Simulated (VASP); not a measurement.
CdCo2O4, 14 atoms in the cell. Symmetry: Fd-3m, No. 227, cubic system. The conventional cell has a = 8.344 Å, b = 8.344 Å, c = 8.344 Å, α = 90.00°, β = 90.00°, γ = 90.00°. Cd (site symmetry -43m) has 4 O at 2.11 Å within 2.8 Å. Within 2.6 Å of Co (site symmetry -3m) lie 6 O at 1.93 Å. Within 2.6 Å of O (site symmetry 3m) lie 3 Co at 1.93 Å and 1 Cd at 2.11 Å and 3 O at 2.45 Å. 

| Property | Result |
| --- | --- |
| Program | VASP 6.6.1 |
| Task | single point |
| Functional | r2SCAN |
| Potentials or basis | VASP PAW PBE potentials, release 64 (Cd, Co, O) |
| Cutoff | 520 eV |
| k mesh | 6 × 6 × 6 |
| Occupations | gaussian, width 0.02 eV |
| Spin | no spin polarisation |
| Dipole correction | no |
| Further INCAR settings | ALGO = Normal; EDIFF = 1e-06; NBANDS = 67 |

Potentials or basis: VASP PAW PBE potentials, release 64 (Cd, Co, O).

The run is started by

```sh
$ cat potpaw_PBE.64/Cd/POTCAR potpaw_PBE.64/Co/POTCAR potpaw_PBE.64/O/POTCAR > POTCAR
$ cp INCAR.step1 INCAR
$ mpirun -np 1 vasp_std > vasp.out
$ cp INCAR.step2 INCAR
$ mpirun -np 1 vasp_std > vasp.out
```

Hardware: 1 thread of AMD EPYC 7571 (shared host).

Question: How long does it take, and how much memory?

Answer: Wall time 37 min on 1 thread of AMD EPYC 7571, on a shared host, peak memory 0.4 GiB. Counts: k points 16.
